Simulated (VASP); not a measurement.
Here is a VASP 6.6.1 calculation.

Contents of INCAR:

```
SYSTEM = GeB16N16
PREC = Accurate
ENCUT = 520
EDIFF = 1E-6
ISMEAR = 0
SIGMA = 0.05
LREAL = Auto
LASPH = .TRUE.
NELM = 120
ALGO = Normal
ISIF = 2
LWAVE = .FALSE.
LCHARG = .TRUE.
LELF = .TRUE.
LVHAR = .TRUE.
NBANDS = 93
GGA_COMPAT = .FALSE.
NELMDL = -8
```

Contents of KPOINTS:

```
regular mesh
0
G
  1 1 1
  0 0 0
```

The input POSCAR:

```
GeB16N16
1.0
   10.0400000000      0.0000000000      0.0000000000
   -5.0200000000      8.6948950000      0.0000000000
    0.0000000000      0.0000000000     13.0000000000
B N Ge
16 16 1
Direct
    0.0000000000      0.0000000000      0.0769230769
    0.0000000144      0.2500000288      0.0769230769
    0.0000000288      0.5000000575      0.0769230769
   -0.0000000144      0.7499999712      0.0769230769
    0.2500000000      0.0000000000      0.0769230769
    0.2500000144      0.2500000288      0.0769230769
    0.2500000288      0.5000000575      0.0769230769
    0.2499999856      0.7499999712      0.0769230769
    0.5000000000      0.0000000000      0.0769230769
    0.5000000144      0.2500000288      0.0769230769
    0.5000000288      0.5000000575      0.0769230769
    0.4999999856      0.7499999712      0.0769230769
    0.7500000000      0.0000000000      0.0769230769
    0.7500000144      0.2500000288      0.0769230769
    0.7500000288      0.5000000575      0.0769230769
    0.7499999856      0.7499999712      0.0769230769
    0.1666666906      0.0833333813      0.0769230769
    0.1666666475      0.3333332950      0.0769230769
    0.1666666619      0.5833333237      0.0769230769
    0.1666666763      0.8333333525      0.0769230769
    0.4166666906      0.0833333813      0.0769230769
    0.4166666475      0.3333332950      0.0769230769
    0.4166666619      0.5833333237      0.0769230769
    0.4166666763      0.8333333525      0.0769230769
    0.6666666906      0.0833333813      0.0769230769
    0.6666666475      0.3333332950      0.0769230769
    0.6666666619      0.5833333237      0.0769230769
    0.6666666763      0.8333333525      0.0769230769
    0.9166666906      0.0833333813      0.0769230769
    0.9166666475      0.3333332950      0.0769230769
    0.9166666619      0.5833333237      0.0769230769
    0.9166666763      0.8333333525      0.0769230769
    0.4608259037      0.5499653532      0.2261538462
```

Potentials or basis: VASP PAW LDA potentials, release 64 (B, N, Ge_d).

Run with:

```sh
$ cat potpaw_LDA.64/B/POTCAR potpaw_LDA.64/N/POTCAR potpaw_LDA.64/Ge_d/POTCAR > POTCAR
$ mpirun -np 1 vasp_gam > vasp.out
```

(1) Estimate the largest force.

Results:

(1) 2.723 eV/Å.

Caveat: the k points lie up to 0.72 Å⁻¹ apart; there is no dipole correction, which matters where the two faces differ.

The LDA single point behind this (33 atoms in its input) took 6.3 min of wall time on one MPI rank of Intel Xeon (Emerald Rapids). The host was shared with other jobs.
